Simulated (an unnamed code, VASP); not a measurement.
## YAlSe3 in VASP and in the unnamed code

```
Y Al Se
1.0
     3.73170    0.00000    0.00000
     0.00000    3.73170    0.00000
     0.00000    0.00000   10.06187
Y Al Se
1 1 3
Cartesian
  1.8659 1.8659 0.0000
  1.8659 1.8659 5.0309
  1.8659 1.8659 2.5826
  1.8659 1.8659 7.4793
  0.0000 0.0000 5.0309
```

Alike in both runs: functional PBE; k mesh 6 × 6 × 2; occupations gaussian, width 0.1 eV; no spin polarisation.

The unnamed code relaxed the structure, and its values are those at the end. VASP's run is a single point on that final structure, the one shown.

```csv
,VASP,unnamed code
version,VASP 6.6.1,unnamed code
potentials or method,"VASP PAW PBE potentials, release 64 (Y_sv, Al, Se)","scalar-relativistic, plane waves, PAW"
plane-wave cutoff (eV),500,420
valence electrons in the cell,32,62
```

|  | VASP | unnamed code | unnamed code less VASP |
| --- | --- | --- | --- |
| gap on the k mesh at the Fermi level (eV) | none | none | - |
| pressure (GPa) | 0.0 | -0.1 | -0.03 |
| rms of the force components (eV/Å) | 0.008 | 0.007 | -0.0012 |

A gap of «none» marks a metal or a gap that the smearing closes. With one functional, cell and mesh, what is left measures potentials, basis and numerics. VASP's potentials hold 32 valence electrons a cell and the unnamed code's 62, so a difference there can come from the potentials and not from the codes.

Run times:

|  | VASP | unnamed code |
| --- | --- | --- |
| wall time | not given | 25 s |
| run on | 1 core | 1 thread |
| processor | Intel Xeon Platinum 8559C (Emerald Rapids) | Intel Xeon Platinum 8259CL (Skylake/Cascade Lake) |
| launch command | `mpirun -np 1 vasp_std > vasp.out` | `dft run input.yaml --threads 1 --pin off --max-ram 2048MiB --backend cpu --events-out ev --progress --plain --runs-dir out` |

Each run was timed once on a shared host, so it is rough. The unnamed code's time covers its whole relaxation, of 4 steps. The unnamed code was a development build.
